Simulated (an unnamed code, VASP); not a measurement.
## One calculation of MnS, two programs

```
Mn S
1.0
    -2.60450   -2.60450    5.20900
    -5.20900   -2.60450    2.60450
    -2.60450   -5.20900    2.60450
Mn S
2 2
Direct
  0.00000 0.00000 0.00000
  0.50000 0.50000 0.50000
  0.25000 0.25000 0.25000
  0.75000 0.75000 0.75000
```

Alike in both runs: task relaxation of the atoms; functional PBE; k mesh 8 × 8 × 8; occupations gaussian, width 0.05 eV; collinear spin; Hubbard terms Mn d U = 3.9 eV.

|  | VASP | unnamed code |
| --- | --- | --- |
| version | VASP 6.6.1 | unnamed code |
| potentials or method | VASP PAW PBE potentials, release 64 (Mn_pv, S) | scalar-relativistic, plane waves, PAW |
| plane-wave cutoff (eV) | 520 | 420 |
| valence electrons in the cell | 38 | 42 |

The unnamed code gave:

| Quantity | Value |
| --- | --- |
| gap on the k mesh at the Fermi level, each at its own relaxed structure (eV) | 2.24 |
| net moment per atom (μB) | 0.00 |
| size of the moment on the site where the two differ most (μB) | 4.41 |

Task: Which values does VASP return?

Result: gap on the k mesh at the Fermi level, each at its own relaxed structure (eV): 2.24; net moment per atom (μB): 0.00; size of the moment on the site where the two differ most (μB): 4.50.

Site moments also hang on the region over which each program counts them. The programs project onto different local orbitals, so the same U acts differently, and such runs can settle in different states. VASP's potentials hold 38 valence electrons a cell and the unnamed code's 42, so a difference there can come from the potentials and not from the codes. The unnamed code's warnings: stress scf threshold loose.

Noted on VASP's run: the relaxation stopped at its first step, so nothing moved.

Cost of the runs:

- unnamed code: 21 s of wall time on 2 threads of an Arm Neoverse V1, started by `dft run input.yaml --threads 2 --pin off --max-ram 5120MiB --backend cpu --events-out ev --progress --plain --runs-dir out`.

Each run was timed once on a host shared with other jobs, which can slow it. The unnamed code's time covers its whole relaxation, of 2 steps. The unnamed code was a development build.
